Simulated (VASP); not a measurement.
Set up this calculation in VASP 6.6.1, as the native input.

```yaml
Task: single point
Functional: PBE
Potentials_or_basis: VASP PAW PBE potentials, release 64 (B, N)
Cutoff: 600 eV
k_mesh: 10 × 6 × 10
Occupations: gaussian, width 0.02 eV
Spin: no spin polarisation
Dipole_correction: no
Further_INCAR_settings: ALGO = Normal; EDIFF = 1e-06; NBANDS = 16
```

The structure of BN lies in POSCAR:

```
BN
1.0
    2.5630169028      0.0000000000      0.0000000000
    0.0000000000      3.6246532646      0.0000000000
    0.0000000000      0.0000000000      2.5630169028
B N
2 2
Direct
    0.0000000000      0.0000000000      0.0000000000
    0.5000000000      0.5000000000      0.5000000000
    0.0000000000      0.2500000000      0.5000000000
    0.5000000000      0.7500000000      0.0000000000
```

These files were run (other wordings do the same):

INCAR

```
PREC     = Accurate       # precision mode
ENCUT    = 600            # plane-wave cutoff, eV
EDIFF    = 1E-6           # SCF threshold, eV
ISMEAR   = 0              # smearing method
SIGMA    = 0.02           # smearing width, eV
LREAL    = False          # projectors in reciprocal space
LASPH    = True           # aspherical terms in the spheres
NELM     = 120            # most SCF steps
ALGO     = Normal         # electronic algorithm
ISIF     = 2              # what is computed and relaxed
LWAVE    = False          # write WAVECAR
LCHARG   = False          # write CHGCAR
GGA      = PE             # functional
NBANDS   = 16             # bands
GGA_COMPAT= False
```

KPOINTS

```
regular mesh
0
Gamma
  10 6 10
```

Potentials or basis: VASP PAW PBE potentials, release 64 (B, N).

The run is started by

```sh
$ cat potpaw_PBE.64/B/POTCAR potpaw_PBE.64/N/POTCAR > POTCAR
$ mpirun -np 1 vasp_std > vasp.out
```

It gave:

The pressure is 0.0 GPa and the band gap on the k mesh is 4.45 eV.

Run time: 22 s on 1 thread of Intel(R) Xeon(R) Processor (Emerald Rapids), on a shared host, peak memory 0.15 GiB.
